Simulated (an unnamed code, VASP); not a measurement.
This is a calculation of Mg for the unnamed code.

File input.yaml:

```yaml
crystal:
  lattice:
    - [1.5926943142, 0.9195424911, 7.6998773267]
    - [-1.5926943142, 0.9195424911, 7.6998773267]
    - [0.0, -1.8390849821, 7.6998773267]
  atoms:
    - { symbol: Mg, position: [0.77806441, 0.77806441, 0.77806441] }
    - { symbol: Mg, position: [0.22193559, 0.22193559, 0.22193559] }
    - { symbol: Mg, position: [0.0, 0.0, 0.0] }
hamiltonian:
  xc: pbe
  pseudopotentials: { kind: paw }
kpoints:
  mp_grid: { grid: [10, 10, 10] }
scf:
  occupations: { method: fermi_dirac, width: 0.05 }
output:
  forces: true
  stress: true
  eigenvalues: true
```

Potentials or basis: unnamed-code PAW.

The run is started by

```console
$ dft run input.yaml --threads 2 --pin off --max-ram 5120MiB --backend cpu --events-out ev --progress --plain --runs-dir out
```

**Question.** Set up the same calculation for VASP 6.6.1. Potentials there: VASP PAW PBE potentials, release 64 (Mg).

**Answer.** As run (the cutoff follows the program's own potentials):

Contents of INCAR:

```
SYSTEM = Mg
PREC = Accurate
ENCUT = 520
EDIFF = 1E-6
ISMEAR = -1
SIGMA = 0.05
LREAL = .FALSE.
LASPH = .TRUE.
NELM = 60
ALGO = Normal
ISIF = 2
LWAVE = .FALSE.
LCHARG = .FALSE.
GGA = PE
NBANDS = 10
```

Contents of KPOINTS:

```
regular mesh
0
G
  10 10 10
  0 0 0
```

File POSCAR:

```
Mg
1.0
    1.5926943142      0.9195424911      7.6998773267
   -1.5926943142      0.9195424911      7.6998773267
    0.0000000000     -1.8390849821      7.6998773267
Mg
3
Direct
    0.7780644100      0.7780644100      0.7780644100
    0.2219355900      0.2219355900      0.2219355900
    0.0000000000      0.0000000000      0.0000000000
```

Potentials or basis: VASP PAW PBE potentials, release 64 (Mg).

Run with:

```console
$ cat potpaw_PBE.64/Mg/POTCAR > POTCAR
$ mpirun -np 1 vasp_std > vasp.out
```

Both were run:

|  | VASP | unnamed code | unnamed code less VASP |
| --- | --- | --- | --- |
| gap on the k mesh at the Fermi level (eV) | none | none | - |
| pressure (GPa) | 0.7 | 0.8 | +0.12 |
| traceless stress, the component that is largest in VASP (GPa) | 0.95 | 0.95 | 0.000 |
| rms of the force components (eV/Å) | 0.008 | 0.008 | +0.0001 |

Atom by atom the forces differ by 0.000 eV/Å (rms over components). A gap of «none» marks a metal or a gap that the smearing closes. VASP's potentials hold 6 valence electrons a cell and the unnamed code's 30, so a difference there can come from the potentials and not from the codes.

Time and hardware:

|  | unnamed code | VASP |
| --- | --- | --- |
| wall time | 2.9 s | not given |
| run on | 2 threads | 1 core |
| processor | Arm Neoverse V1 | Intel Xeon 8259CL |
| launch command | `dft run input.yaml --threads 2 --pin off --max-ram 5120MiB --backend cpu --events-out ev --progress --plain --runs-dir out` | `mpirun -np 1 vasp_std > vasp.out` |

Each time is that of a single run on a shared host, so it is rough. A run may also have computed things that aren't shown. The unnamed code was a development build.
